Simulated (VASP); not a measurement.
Runs of VASP 6.6.1 on Fe. The structure is that of space group Fm-3m (No. 225), or close to it. The cells are those of the table. 

```csv
task,level,cell,smearing,gap on the mesh (eV),pressure (GPa),relaxed volume (Å³/atom)
relaxation of cell and atoms,PBE+D3(BJ),"relaxed from a = 2.482 Å, angles 60.0°, 1 atom",methfessel-paxton 0.01 eV,none,-0.1,(a)
single point,PBE+D3(BJ),"a = 2.420 Å, angles 60.0°, 1 atom",methfessel-paxton 0.01 eV,none,-0.8,-
relaxation of cell and atoms,PBE,"relaxed from a = 2.482 Å, angles 60.0°, 1 atom",fermi-dirac 0.0577 eV,none,0.0,10.23
single point,PBE,"a = 2.439 Å, angles 60.0°, 1 atom",fermi-dirac 0.0577 eV,none,-0.7,-
```

Alike in all rows: potentials or basis VASP PAW PBE potentials, release 64 (Fe); no spin polarisation; k mesh 9 × 9 × 9; cutoff (eV) 600.

Fill in the values left out.

(a) 10.00.

Caveats: the run has no spin polarisation; pairwise dispersion overbinds metals, which lowers pressure and volume (some runs).

A gap of «none» marks levels without a gap at the run's occupations.

Wall-clock times: PBE+D3(BJ) single point, 3.6 s; PBE single point, 3.7 s; PBE+D3(BJ) cell relaxation, 8.6 s; PBE cell relaxation, 9.3 s. They ran on one MPI rank of Intel Xeon Platinum 8488C (Sapphire Rapids). The times give a sense of scale, and aren't a controlled comparison. The hosts were shared with other jobs, which can slow a run.
